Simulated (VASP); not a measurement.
# KMgF3 (cubic perovskite) (Pm-3m) in VASP: elastic constants with PBE

Aim: the elastic constants of KMgF3 (cubic perovskite) with PBE.

Everything below comes from runs of VASP 6.6.1. Logs are shortened: lines on timing, memory, paths and dates and some standing lists are left out, and cuts for length are marked.

## Step 1: The cell of the first run

It takes space group Pm-3m (No. 221, cubic). The conventional cell has a = 4.054 Å, b = 4.054 Å, c = 4.054 Å, α = 90.00°, β = 90.00°, γ = 90.00°. K (site symmetry m-3m) has 12 F at 2.87 Å and 8 Mg at 3.51 Å within 3.8 Å. Mg (site symmetry m-3m) has 6 F at 2.03 Å within 2.7 Å. Within 2.7 Å of F (site symmetry 4/mmm) lie 2 Mg at 2.03 Å.

## Step 2: Elastic constants, PBE

INCAR reads:

```
PREC = Accurate
ENCUT = 600
EDIFF = 1E-8
ISMEAR = 0
SIGMA = 0.01
LREAL = F
LASPH = T
NELM = 100
ALGO = Normal
ISIF = 3
LWAVE = F
LCHARG = F
GGA = PE
IBRION = 6
NFREE = 2
POTIM = 0.015
NSW = 1
```

KPOINTS reads:

```
Automatic mesh
0
Gamma
  6 6 6
```

POSCAR reads:

```
KMgF3
1.0
    4.0543038463      0.0000000000      0.0000000000
    0.0000000000      4.0543038463      0.0000000000
    0.0000000000      0.0000000000      4.0543038463
K Mg F
1 1 3
Direct
    0.5000000000      0.5000000000      0.5000000000
    0.0000000000      0.0000000000      0.0000000000
    0.5000000000      0.0000000000      0.0000000000
    0.0000000000      0.5000000000      0.0000000000
    0.0000000000      0.0000000000      0.5000000000
```

Potentials or basis: VASP PAW PBE potentials, release 64 (K_sv, Mg, F).

Started as:

```console
$ cat potpaw_PBE.64/K_sv/POTCAR potpaw_PBE.64/Mg/POTCAR potpaw_PBE.64/F/POTCAR > POTCAR
$ mpirun -np 1 vasp_std > vasp.out
```

OUTCAR:

```text
PREC = Accurate
   ENCUT = 600
   EDIFF = 1E-8
   ISMEAR = 0
   LREAL = F
   LASPH = T
   NELM = 100
   ISIF = 3
   GGA = PE
   IBRION = 6
   NFREE = 2
   POTIM = 0.015
   NSW = 1

 ion  position               nearest neighbor table
   1  0.500  0.500  0.500-   2 3.51   2 3.51   2 3.51   2 3.51   2 3.51   2 3.51   2 3.51   2 3.51

   2  0.000  0.000  0.000-   3 2.03   4 2.03   5 2.03   5 2.03   4 2.03   3 2.03   1 3.51   1 3.51
                             1 3.51   1 3.51   1 3.51   1 3.51   1 3.51   1 3.51
   3  0.500  0.000  0.000-   2 2.03   2 2.03
   4  0.000  0.500  0.000-   2 2.03   2 2.03
   5  0.000  0.000  0.500-   2 2.03   2 2.03

  LATTYP: Found a simple cubic cell.
 ALAT       =     4.0543038463

  Lattice vectors:

 A1 = (   4.0543038463,   0.0000000000,   0.0000000000)
 A2 = (   0.0000000000,   4.0543038463,   0.0000000000)
 A3 = (   0.0000000000,   0.0000000000,   4.0543038463)

Analysis of symmetry for initial positions (statically):
=====================================================================
 Subroutine PRICEL returns:
 Original cell was already a primitive cell.

 Routine SETGRP: Setting up the symmetry group for a
 simple cubic supercell.

 Subroutine GETGRP returns: Found 48 space group operations
 (whereof 48 operations were pure point group operations)
 out of a pool of 48 trial point group operations.

The static configuration has the point symmetry O_h .

Analysis of symmetry for dynamics (positions and initial velocities):
=====================================================================
 Subroutine PRICEL returns:
 Original cell was already a primitive cell.

 Routine SETGRP: Setting up the symmetry group for a
 simple cubic supercell.

 Subroutine GETGRP returns: Found 48 space group operations
 (whereof 48 operations were pure point group operations)
 out of a pool of 48 trial point group operations.

The dynamic configuration has the point symmetry O_h .

 Subroutine INISYM returns: Found 48 space group operations
 (whereof 48 operations are pure point group operations),
 and found     1 'primitive' translations

----------------------------------------------------------------------------------------

                                     Primitive cell

  volume of cell :      66.6421

  direct lattice vectors                    reciprocal lattice vectors
     4.054303846  0.000000000  0.000000000     0.246651469  0.000000000  0.000000000
     0.000000000  4.054303846  0.000000000     0.000000000  0.246651469  0.000000000
     0.000000000  0.000000000  4.054303846     0.000000000  0.000000000  0.246651469

  length of vectors
     4.054303846  4.054303846  4.054303846     0.246651469  0.246651469  0.246651469

  position of ions in fractional coordinates (direct lattice)
     0.500000000  0.500000000  0.500000000
     0.000000000  0.000000000  0.000000000
     0.500000000  0.000000000  0.000000000
     0.000000000  0.500000000  0.000000000
     0.000000000  0.000000000  0.500000000

  ion indices of the primitive-cell ions
   primitive index   ion index
                 1           1
                 2           2
                 3           3
                 4           4
                 5           5

----------------------------------------------------------------------------------------

 KPOINTS: Automatic mesh

Automatic generation of k-mesh.
 Grid dimensions read from file:
 generate k-points for:    6    6    6

 Generating k-lattice:

  Cartesian coordinates                     Fractional coordinates (reciprocal lattice)
     0.041108578  0.000000000  0.000000000     0.166666667  0.000000000  0.000000000
     0.000000000  0.041108578  0.000000000     0.000000000  0.166666667  0.000000000
     0.000000000  0.000000000  0.041108578     0.000000000  0.000000000  0.166666667

  Length of vectors
     0.041108578  0.041108578  0.041108578

  Shift w.r.t. Gamma in fractional coordinates (k-lattice)
     0.000000000  0.000000000  0.000000000

 Subroutine IBZKPT returns following result:
 ===========================================

 Found     20 irreducible k-points:

[... 55 lines left out ...]
   ISMEAR =     0;   SIGMA  =   0.01  broadening in eV -4-tet -1-fermi 0-gaus
   EFERMI_NEDOS =   21; number of points for ismear=-14 and -15
   IALGO  =     38    algorithm
   IMIX   =      4    mixing-type and parameters
     AMIX     =   0.40;   BMIX     =  1.00
     AMIX_MAG =   1.60;   BMIX_MAG =  1.00
  volume/ion in A,a.u.               =      13.33        89.94
  Fermi-wavevector in a.u.,A,eV,Ry     =   1.281962  2.422557 22.360181  1.643427
  Thomas-Fermi vector in A             =   2.414301
   LORBIT       =      0    0 simple, 1 ext, 2 COOP (PROOUT), +10 PAW based schemes
   GGA     = PE    functional components
   LHFCALC =     F    Hartree Fock is set to
   AEXX    =    0.0000 exact exchange contribution
   IVDW    =     0    specifies the selected vdW correction
   LEPSILON=     F    determine dielectric tensor
   LRPA    =     F    only Hartree local field effects (RPA)
 finite differences with symmetry
 non-spin polarized calculation
 Gauss-broadening in eV      SIGMA  =   0.01
  energy-cutoff  :      600.00
  volume of cell :       66.64
 maximum number of plane-waves:      2272
   NGX = 17   NGY = 17   NGZ = 17

--------------------------------------- Ionic step        1  -------------------------------------------

 number of electron      32.0000043 magnetization

 Free energy of the ion-electron system (eV)
  ---------------------------------------------------
  ext. energy  EPLUGINS =         0.00000000
  ---------------------------------------------------
  free energy    TOTEN  =       -24.45717510 eV

  energy without entropy =      -24.45717510  energy(sigma->0) =      -24.45717510

------------------------ aborting loop because EDIFF is reached ----------------------------------------

  FORCE on cell =-STRESS in cart. coord.  units (eV):
  Direction    XX          YY          ZZ          XY          YZ          ZX
  --------------------------------------------------------------------------------------
  -------------------------------------------------------------------------------------
  Total       -0.2233336     -0.2233336     -0.2233336      0.0000000     -0.0000000     -0.0000000
  in kB       -5.3692759     -5.3692759     -5.3692759      0.0000000     -0.0000000     -0.0000000
  external PRESSURE =      -5.3692759 kB  Pullay stress =       0.0000000 kB
[... 98 lines left out ...]
  FREE ENERGIE OF THE ION-ELECTRON SYSTEM (eV)
  ---------------------------------------------------
  free  energy   TOTEN  =       -24.4546185284 eV

  energy  without entropy=      -24.4546185284  energy(sigma->0) =      -24.45461853

[... ionic steps 4 to 18 ...]

--------------------------------------- Ionic step       19  -------------------------------------------

 number of electron      32.0000040 magnetization

------------------------ aborting loop because EDIFF is reached ----------------------------------------
[... 73 lines left out ...]
--------------------------------------- Ionic step       21  -------------------------------------------

 number of electron      32.0000040 magnetization

 Free energy of the ion-electron system (eV)
  ---------------------------------------------------
  ext. energy  EPLUGINS =         0.00000000
  ---------------------------------------------------
  free energy    TOTEN  =       -24.45685942 eV

  energy without entropy =      -24.45685942  energy(sigma->0) =      -24.45685942

 E-fermi :  -1.7139     XC(G=0):  -9.4332

 val. band max:       -1.8536870034   @ k =   0.5000   0.5000   0.5000
 cond. band min:       5.0765854414   @ k =   0.0000   0.0000   0.0000
 fundamental gap:      6.9302724448
 Fermi energy:        -1.7139366944

 k-point     1 :       0.0000    0.0000    0.0000
  band No.  band energies     occupation
      1     -27.6117      2.00000
      2     -21.8415      2.00000
      3     -21.2527      2.00000
      4     -21.2525      2.00000
      5     -11.0973      2.00000
      6     -11.0973      2.00000
[... 541 lines left out ...]
     19       8.8720      0.00000
     20      10.6010      0.00000

 [... further k-points ...]
[... 5 lines left out ...]
  --------------------------------------------------------------------------------------
  -------------------------------------------------------------------------------------
  Total       -0.2229533     -0.2226538     -0.2225089      0.0000000      0.0000000      0.0000000
  in kB       -5.3601325     -5.3529341     -5.3494484      0.0000000      0.0000000      0.0000000
  external PRESSURE =      -5.3541716 kB  Pullay stress =       0.0000000 kB
[... 20 lines left out ...]
  FREE ENERGIE OF THE ION-ELECTRON SYSTEM (eV)
  ---------------------------------------------------
  free  energy   TOTEN  =       -24.4568594225 eV

  energy  without entropy=      -24.4568594225  energy(sigma->0) =      -24.45685942

 INTERNAL STRAIN TENSORS FROM STRAINED CELLS
 ============================================

 INTERNAL STRAIN TENSOR FOR ION    1 for displacements in x,y,z  (eV/Angst):
          X           Y           Z          XY          YZ          ZX
  --------------------------------------------------------------------------------
  x     0.00000     0.00000     0.00000     0.00000     0.00000    -0.00000
  y     0.00000     0.00000     0.00000     0.00000     0.00000     0.00000
  z     0.00000     0.00000     0.00000     0.00000     0.00000     0.00000

 INTERNAL STRAIN TENSORS FROM DISPLACED ATOMS
 ============================================

 INTERNAL STRAIN TENSOR FOR ION    1 for displacements in x,y,z  (eV/Angst):
          X           Y           Z          XY          YZ          ZX
  --------------------------------------------------------------------------------
  x     0.00000     0.00000     0.00000     0.00000     0.00000     0.00000
  y     0.00000     0.00000     0.00000     0.00000     0.00000     0.00000
  z     0.00000     0.00000     0.00000     0.00000     0.00000     0.00000

 INTERNAL STRAIN TENSOR FOR ION    5 for displacements in x,y,z  (eV/Angst):
          X           Y           Z          XY          YZ          ZX
  --------------------------------------------------------------------------------
  x     0.00000     0.00000     0.00000     0.00000     0.00000     0.00000
  y     0.00000     0.00000     0.00000     0.00000     0.00000     0.00000
  z     0.00000     0.00000     0.00000     0.00000     0.00000     0.00000

 Eigenvectors and eigenvalues of the dynamical matrix
 ----------------------------------------------------

   1 f  =   12.702781 THz    79.813924 2PiTHz  423.719150 cm-1    52.534455 meV
             X         Y         Z           dx          dy          dz
      2.027152  2.027152  2.027152    -0.014184   -0.007294   -0.000000
      0.000000  0.000000  0.000000     0.458502    0.235794    0.000000
      2.027152  0.000000  0.000000    -0.742169    0.062566   -0.000000
      0.000000  2.027152  0.000000     0.121661   -0.381675    0.000000
      0.000000  0.000000  2.027152     0.121661    0.062566    0.000000
[... 105 lines left out ...]
  15 f/i=    0.019168 THz     0.120436 2PiTHz    0.639376 cm-1     0.079272 meV
             X         Y         Z           dx          dy          dz
      2.027152  2.027152  2.027152     0.470134    0.324522   -0.046611
      0.000000  0.000000  0.000000     0.368324    0.254246   -0.036517
      2.027152  0.000000  0.000000     0.324933    0.223961   -0.032168
      0.000000  2.027152  0.000000     0.324451    0.224293   -0.032168
      0.000000  0.000000  2.027152     0.324451    0.223961   -0.032215

--------------------------------------------------------------------------------------------------------

 ELASTIC MODULI CONTR FROM IONIC RELAXATION (kBar)
 Direction    XX          YY          ZZ          XY          YZ          ZX
 --------------------------------------------------------------------------------
 XX           0.0000      0.0000      0.0000      0.0000      0.0000      0.0000
 YY           0.0000      0.0000      0.0000      0.0000      0.0000      0.0000
 ZZ           0.0000      0.0000      0.0000      0.0000      0.0000      0.0000
 XY           0.0000      0.0000      0.0000      0.0000      0.0000      0.0000
 YZ           0.0000      0.0000      0.0000      0.0000      0.0000      0.0000
 ZX           0.0000      0.0000      0.0000      0.0000      0.0000      0.0000
 --------------------------------------------------------------------------------

 TOTAL ELASTIC MODULI (kBar)
 Direction    XX          YY          ZZ          XY          YZ          ZX
 --------------------------------------------------------------------------------
 XX        1201.5887    381.0423    381.0423      0.0000      0.0000      0.0000
 YY         381.0423   1201.5887    381.0423      0.0000      0.0000      0.0000
 ZZ         381.0423    381.0423   1201.5887      0.0000     -0.0000     -0.0000
 XY           0.0000      0.0000      0.0000    439.6052      0.0000      0.0000
 YZ           0.0000      0.0000     -0.0000      0.0000    439.6052      0.0000
 ZX           0.0000      0.0000     -0.0000      0.0000      0.0000    439.6052
 --------------------------------------------------------------------------------
```

Wall time 11 min (1 thread of Intel Xeon Platinum 8488C (Sapphire Rapids), shared host); peak memory 0.39 GiB.

Results:

```yaml
Elastic_constants_C11_C12_C44: 120, 38, 44 GPa
Voigt_bulk_modulus: 65 GPa
Highest_phonon_frequency_at_Γ_LO-TO_splitting_left_out: 424 cm⁻¹
```

Phonon frequencies in cm⁻¹ (negative: imaginary):
| q point | frequencies |
| --- | --- |
| (0.000, 0.000, 0.000) | -1 -1 -1 142 142 142 185 185 185 284 284 284 424 424 424 |

Elastic tensor in Voigt notation (GPa, in the Cartesian axes of the cell as first typed):
```
120  38  38   0   0   0
 38 120  38   0   0   0
 38  38 120   0   0   0
  0   0   0  44   0   0
  0   0   0   0  44   0
  0   0   0   0   0  44
```

Clamped-ion elastic tensor (GPa):
```
120  38  38   0   0   0
 38 120  38   0   0   0
 38  38 120   0   0   0
  0   0   0  44   0   0
  0   0   0   0  44   0
  0   0   0   0   0  44
```

Pressure term: the cell is under a tension of 0.54 GPa (a pressure of −0.54 GPa), the mean of the first three numbers on the first "in kB" line of OUTCAR. With IBRION = 6, VASP's tables follow a convention in which the nine constants of the upper-left block (C11, C12, …, C33) lack the cell's pressure, while stability, moduli and sound speeds follow from the slopes of stress against strain, which include it. So 0.54 GPa was taken from those nine, and the others, such as C44, are unchanged. The table in the OUTCAR excerpt is as VASP printed it.
